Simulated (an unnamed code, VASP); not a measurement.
Two plane-wave programs on ScAl3

File INCAR:

```
PREC = Accurate ; ENCUT = 520
EDIFF = 1E-6 ; ISMEAR = 0
SIGMA = 0.1 ; LREAL = F
LASPH = T ; NELM = 80
ALGO = Normal ; ISIF = 2
LWAVE = F ; LCHARG = F
GGA = PE ; NBANDS = 18
```

Contents of KPOINTS:

```
Automatic mesh
0
Gamma
  10 10 10
```

Contents of POSCAR:

```
ScAl3
1.0
    4.2323514103      0.0000000000      0.0000000000
    0.0000000000      4.2323514103      0.0000000000
    0.0000000000      0.0000000000      4.2323514103
Sc Al
1 3
Direct
    0.0000000000      0.0000000000      0.0000000000
    0.5000000000      0.0000000000      0.5000000000
    0.0000000000      0.5000000000      0.5000000000
    0.5000000000      0.5000000000      0.0000000000
```

Input for the unnamed code:

```yaml
crystal:
  lattice:
    - [4.2323514103, 0.0, 0.0]
    - [0.0, 4.2323514103, 0.0]
    - [0.0, 0.0, 4.2323514103]
  atoms:
    - { symbol: Sc, position: [0.0, 0.0, 0.0] }
    - { symbol: Al, position: [0.5, 0.0, 0.5] }
    - { symbol: Al, position: [0.0, 0.5, 0.5] }
    - { symbol: Al, position: [0.5, 0.5, 0.0] }
basis:
  ecutwfc: 420
kpoints:
  mp_grid: { grid: [10, 10, 10] }
hamiltonian:
  xc: pbe
scf:
  occupations: { method: gaussian, width: 0.1 }
output:
  forces: true
  stress: true
  eigenvalues: true
```

Alike in both runs: task single point; functional PBE; k mesh 10 × 10 × 10; occupations gaussian, width 0.1 eV; no spin polarisation.

|  | VASP | unnamed code |
| --- | --- | --- |
| version | VASP 6.6.1 | unnamed code |
| potentials or method | VASP PAW PBE potentials, release 64 (Sc_sv, Al) | scalar-relativistic, plane waves, PAW |
| plane-wave cutoff (eV) | 520 | 420 |
| valence electrons in the cell | 20 | 20 |

|  | VASP | unnamed code | unnamed code less VASP |
| --- | --- | --- | --- |
| gap on the k mesh at the Fermi level (eV) | none | none | - |
| pressure (GPa) | -6.5 | -6.5 | 0.00 |

A gap of «none» marks a metal or a gap that the smearing closes.
